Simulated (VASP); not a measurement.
# CdS (F-43m) in VASP: notebook

CdS is run at these levels: PBEsol; tasks: single point.

Program: VASP 6.6.1. These are calculated values, not measurements. Logs are shortened: lines on timing, memory, paths and dates and some standing lists are left out, and cuts for length are marked.

## (1) The cell of the first run

The structure is cubic, space group F-43m (No. 216). Conventional cell: a = 5.825 Å, b = 5.825 Å, c = 5.825 Å, α = 90.00°, β = 90.00°, γ = 90.00°. Cd (site symmetry -43m) has 4 S at 2.52 Å within 3.3 Å. Within 3.3 Å of S (site symmetry -43m) lie 4 Cd at 2.52 Å.

## (2) Single point, PBEsol

File INCAR:

```
  PREC = Accurate
  ENCUT = 500
  EDIFF = 1E-6
  ISMEAR = 0
  SIGMA = 0.02
  LREAL = F
  LASPH = T
  NELM = 120
  ALGO = Normal
  ISIF = 2
  LWAVE = F
  LCHARG = T
  GGA = PS
  LELF = T
  LVHAR = T
  NBANDS = 16
  GGA_COMPAT = F
```

File KPOINTS:

```
regular mesh
0
Gamma
  8 8 8
```

File POSCAR:

```
CdS
1.0
    0.0000000000      2.9125650513      2.9125650513
    2.9125650513      0.0000000000      2.9125650513
    2.9125650513      2.9125650513      0.0000000000
Cd S
1 1
Direct
    0.0000000000      0.0000000000      0.0000000000
    0.2500000000      0.2500000000      0.2500000000
```

Potentials or basis: VASP PAW PBE potentials, release 64 (Cd, S).

On the command line:

```
$ cat potpaw_PBE.64/Cd/POTCAR potpaw_PBE.64/S/POTCAR > POTCAR
$ mpirun -np 1 vasp_std > vasp.out
```

OUTCAR:

```text
PREC = Accurate
   ENCUT = 500
   EDIFF = 1E-6
   ISMEAR = 0
   LREAL = F
   LASPH = T
   NELM = 120
   ISIF = 2
   GGA = PS

 ion  position               nearest neighbor table
   1  0.000  0.000  0.000-   2 2.52   2 2.52   2 2.52   2 2.52
   2  0.250  0.250  0.250-   1 2.52   1 2.52   1 2.52   1 2.52

  LATTYP: Found a face centered cubic cell.
 ALAT       =     5.8251301026

  Lattice vectors:

 A1 = (   0.0000000000,   2.9125650513,   2.9125650513)
 A2 = (   2.9125650513,   0.0000000000,   2.9125650513)
 A3 = (   2.9125650513,   2.9125650513,   0.0000000000)

Analysis of symmetry for initial positions (statically):
=====================================================================
 Subroutine PRICEL returns:
 Original cell was already a primitive cell.

 Routine SETGRP: Setting up the symmetry group for a
 face centered cubic supercell.

 Subroutine GETGRP returns: Found 24 space group operations
 (whereof 24 operations were pure point group operations)
 out of a pool of 48 trial point group operations.

The static configuration has the point symmetry T_d .

Analysis of symmetry for dynamics (positions and initial velocities):
=====================================================================
 Subroutine PRICEL returns:
 Original cell was already a primitive cell.

 Routine SETGRP: Setting up the symmetry group for a
 face centered cubic supercell.

 Subroutine GETGRP returns: Found 24 space group operations
 (whereof 24 operations were pure point group operations)
 out of a pool of 48 trial point group operations.

The dynamic configuration has the point symmetry T_d .

 Subroutine INISYM returns: Found 24 space group operations
 (whereof 24 operations are pure point group operations),
 and found     1 'primitive' translations

----------------------------------------------------------------------------------------

                                     Primitive cell

  volume of cell :      49.4148

  direct lattice vectors                    reciprocal lattice vectors
     0.000000000  2.912565051  2.912565051    -0.171669985  0.171669985  0.171669985
     2.912565051  0.000000000  2.912565051     0.171669985 -0.171669985  0.171669985
     2.912565051  2.912565051  0.000000000     0.171669985  0.171669985 -0.171669985

  length of vectors
     4.118988997  4.118988997  4.118988997     0.297341137  0.297341137  0.297341137

  position of ions in fractional coordinates (direct lattice)
     0.000000000  0.000000000  0.000000000
     0.250000000  0.250000000  0.250000000

[... 76 lines left out ...]
   EDIFF  = 0.1E-05   stopping-criterion for ELM
   LREAL  =      F    real-space projection
   EDIFFG = 0.1E-04   stopping-criterion for IOM
   NSW    =      0    number of steps for IOM
   IBRION =     -1    ionic relax: 0-MD 1-quasi-New 2-CG
   NFREE  =      0    steps in history (QN), initial steepest desc. (CG)
   ISIF   =      2    stress and relaxation
   ISYM   =      2    0-nonsym 1-usesym 2-fastsym
   POTIM  = 0.5000    time-step for ionic-motion
   TEBEG  =    0.0;   TEEND  =   0.0 temperature during run
   PSTRESS=    0.0 pullay stress
   NELECT =      18.0000    total number of electrons
   NUPDOWN=      -1.0000    fix difference up-down
   EMIN   =  10.00;   EMAX   =-10.00  energy-range for DOS
   EFERMI =   0.00;   METHOD = LEGACY
   ISMEAR =     0;   SIGMA  =   0.02  broadening in eV -4-tet -1-fermi 0-gaus
   EFERMI_NEDOS =   21; number of points for ismear=-14 and -15
   IALGO  =     38    algorithm
   IMIX   =      4    mixing-type and parameters
     AMIX     =   0.40;   BMIX     =  1.00
     AMIX_MAG =   1.60;   BMIX_MAG =  1.00
  volume/ion in A,a.u.               =      24.71       166.73
  Fermi-wavevector in a.u.,A,eV,Ry     =   1.169176  2.209423 18.598802  1.366973
  Thomas-Fermi vector in A             =   2.305653
   LORBIT       =      0    0 simple, 1 ext, 2 COOP (PROOUT), +10 PAW based schemes
   GGA     = PS    functional components
   LHFCALC =     F    Hartree Fock is set to
   AEXX    =    0.0000 exact exchange contribution
   IVDW    =     0    specifies the selected vdW correction
   LEPSILON=     F    determine dielectric tensor
   LRPA    =     F    only Hartree local field effects (RPA)
 non-spin polarized calculation
 Gauss-broadening in eV      SIGMA  =   0.02
  energy-cutoff  :      500.00
  volume of cell :       49.41
 maximum number of plane-waves:      1283
   NGX = 15   NGY = 15   NGZ = 15

 number of electron      18.0000004 magnetization

 Free energy of the ion-electron system (eV)
  ---------------------------------------------------
  ext. energy  EPLUGINS =         0.00000000
  ---------------------------------------------------
  free energy    TOTEN  =        -6.81308362 eV

  energy without entropy =       -6.81308362  energy(sigma->0) =       -6.81308362

 E-fermi :   1.4064     XC(G=0):  -9.3973

 val. band max:        1.2471958358   @ k =   0.0000   0.0000   0.0000
 cond. band min:       2.2635183587   @ k =   0.0000   0.0000   0.0000
 fundamental gap:      1.0163225229
 Fermi energy:         1.4063644316

 k-point     1 :       0.0000    0.0000    0.0000
  band No.  band energies     occupation
      1     -11.1628      2.00000
      2      -6.4975      2.00000
      3      -6.4975      2.00000
      4      -6.4975      2.00000
      5      -6.0037      2.00000
      6      -6.0037      2.00000
[... 433 lines left out ...]
      3      -6.2907      2.00000
      4      -6.0322      2.00000
      5      -5.9768      2.00000
      6      -5.5018      2.00000
[... 8 lines left out ...]
     15      13.4440      0.00000
     16      14.3797      0.00000

 [... further k-points ...]

------------------------ aborting loop because EDIFF is reached ----------------------------------------

  FORCE on cell =-STRESS in cart. coord.  units (eV):
  Direction    XX          YY          ZZ          XY          YZ          ZX
  --------------------------------------------------------------------------------------
  -------------------------------------------------------------------------------------
  Total        0.1106637      0.1106637      0.1106637      0.0000000     -0.0000000     -0.0000000
  in kB        3.5880531      3.5880531      3.5880531      0.0000000     -0.0000000     -0.0000000
  external PRESSURE =       3.5880531 kB  Pullay stress =       0.0000000 kB

 VOLUME and BASIS-vectors are now :
 -----------------------------------------------------------------------------
  energy-cutoff  :      500.00
  volume of cell :       49.41
      direct lattice vectors                 reciprocal lattice vectors
     0.000000000  2.912565051  2.912565051    -0.171669985  0.171669985  0.171669985
     2.912565051  0.000000000  2.912565051     0.171669985 -0.171669985  0.171669985
     2.912565051  2.912565051  0.000000000     0.171669985  0.171669985 -0.171669985

 POSITION                                       TOTAL-FORCE (eV/Angst)
 -----------------------------------------------------------------------------------
      0.00000      0.00000      0.00000        -0.000000     -0.000000     -0.000000
      1.45628      1.45628      1.45628         0.000000      0.000000      0.000000
 -----------------------------------------------------------------------------------
    total drift:                               -0.000000     -0.000000     -0.000000

  FREE ENERGIE OF THE ION-ELECTRON SYSTEM (eV)
  ---------------------------------------------------
  free  energy   TOTEN  =        -6.8130836220 eV

  energy  without entropy=       -6.8130836220  energy(sigma->0) =       -6.81308362
```

Wall time 17 s (1 thread of AMD EPYC 7R13 (Zen 3), shared host); peak memory 0.15 GiB.

Results:

```
Free energy            : -6.8131 eV
Pressure               : 0.4 GPa
Band gap on the k mesh : 1.02 eV
```

Caveat: the PAW data sets were made with another functional, which shifts forces and pressure a little.

## (3) Single point, PBEsol

File INCAR:

```
SYSTEM = CdS
PREC = Accurate
ENCUT = 500
EDIFF = 1E-6
ISMEAR = 0
SIGMA = 0.02
LREAL = .FALSE.
LASPH = .TRUE.
NELM = 120
ALGO = Normal
ISIF = 2
LWAVE = .FALSE.
LCHARG = .TRUE.
GGA = PS
LELF = .TRUE.
LVHAR = .TRUE.
NBANDS = 16
GGA_COMPAT = .FALSE.
```

File KPOINTS:

```
regular mesh
0
G
  8 8 8
  0 0 0
```

POSCAR is that of step 2.

Potentials or basis: VASP PAW PBE potentials, release 64 (Cd, S).

On the command line:

```
$ cat potpaw_PBE.64/Cd/POTCAR potpaw_PBE.64/S/POTCAR > POTCAR
$ mpirun -np 1 vasp_std > vasp.out
```

It took 17 s on 1 thread of AMD EPYC 7R13 (Zen 3), shared host; peak memory 0.15 GiB.

Results (log left out):

| Item | Value |
| --- | --- |
| Free energy | -6.8131 eV |
| Pressure | 0.4 GPa |
| Band gap on the k mesh | 1.02 eV |

Levels at points of the mesh, in eV from the valence-band top:
```
           k point  band 7  band 8  band 9  band 10  band 11  band 12
(0.00, 0.00, 0.00)    0.00    0.00    0.00     1.02     6.44     6.44
(0.50, 0.00, 0.00)   -4.51   -0.77   -0.77     2.90     6.91     6.91
(0.50, 0.50, 0.00)   -4.03   -1.93   -1.93     3.38     4.25     9.09
```

Caveat: the PAW data sets were made with another functional, which shifts forces and pressure a little.
